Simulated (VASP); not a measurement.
Set up this calculation in VASP 6.6.1, as the native input.

| Property | Result |
| --- | --- |
| Task | relaxation of cell and atoms |
| Functional | RPBE |
| Dispersion | D4 |
| Potentials or basis | VASP PAW PBE potentials, release 64 (Co, Ti_sv) |
| Cutoff | 600 eV |
| k mesh | 9 × 9 × 9 |
| Occupations | fermi-dirac, width 0.05 eV |
| Spin | collinear spin, ferromagnetic start |
| Starting moments | [2.0, 1.0] μB |
| Dipole correction | no |
| Further INCAR settings | ALGO = Normal; EDIFF = 1e-07; IBRION = 2; EDIFFG = -0.01; NSW = 60; ISIF = 3 |

The structure of TiCo lies in POSCAR:

```
TiCo
1.0
    2.9861109900      0.0000000000      0.0000000000
    0.0000000000      2.9861109900      0.0000000000
    0.0000000000      0.0000000000      2.9861109900
Co Ti
1 1
Direct
    0.5000000000      0.5000000000      0.5000000000
    0.0000000000      0.0000000000      0.0000000000
```

The input as run:

INCAR

```
SYSTEM = TiCo
ALGO     = Normal         ! electronic algorithm
EDIFF    = 1E-7           ! SCF threshold, eV
EDIFFG   = -0.01          ! ionic threshold
ENCUT    = 600            ! plane-wave cutoff, eV
GGA      = RP             ! functional
IBRION   = 2              ! ionic algorithm
ISIF     = 3              ! what is computed and relaxed
ISMEAR   = -1             ! smearing method
ISPIN    = 2              ! spin polarisation
IVDW     = 13             ! dispersion correction
LASPH    = .True.         ! aspherical terms in the spheres
LCHARG   = .False.        ! write CHGCAR
LMAXMIX  = 4              ! l up to which the mixer works
LORBIT   = 11             ! projections on sites
LREAL    = .False.        ! projectors in reciprocal space
LWAVE    = .False.        ! write WAVECAR
MAGMOM   = 2 1            ! initial moments
NELM     = 150            ! most SCF steps
NSW      = 60             ! ionic steps
PREC     = Accurate       ! precision mode
SIGMA    = 0.05           ! smearing width, eV
```

KPOINTS

```
k-points
0
Gamma
  9 9 9
  0 0 0
```

Potentials or basis: VASP PAW PBE potentials, release 64 (Co, Ti_sv).

The run is started by

```console
$ cat potpaw_PBE.64/Co/POTCAR potpaw_PBE.64/Ti_sv/POTCAR > POTCAR
$ mpirun -np 1 vasp_std > vasp.out
```

Results of the run:

- Relaxed volume: 13.04 Å³/atom
- Relaxed cell: a = 2.966 Å, b = 2.966 Å, c = 2.966 Å, α = 90.00°, β = 90.00°, γ = 90.00°
- Space group after relaxing (to 0.1 Å): Pm-3m (No. 221)
- Energy gained by relaxing: 2.8 meV/atom
- Ionic steps: 3
- Pressure after relaxing: 0.1 GPa
- Net moment: 0.80 μB per cell
- Site moments: Co +0.89; Ti -0.03 μB
- Valence electrons inside the program's atomic spheres: Co 8.32; Ti 10.31
- Dispersion energy per atom: -0.586 eV

Caveat: the PAW data sets were made with another functional, which shifts forces and pressure a little.

Wall time 40 s on 1 thread of Intel(R) Xeon(R) 6975P-C (Granite Rapids) (shared host), peak memory 0.17 GiB.
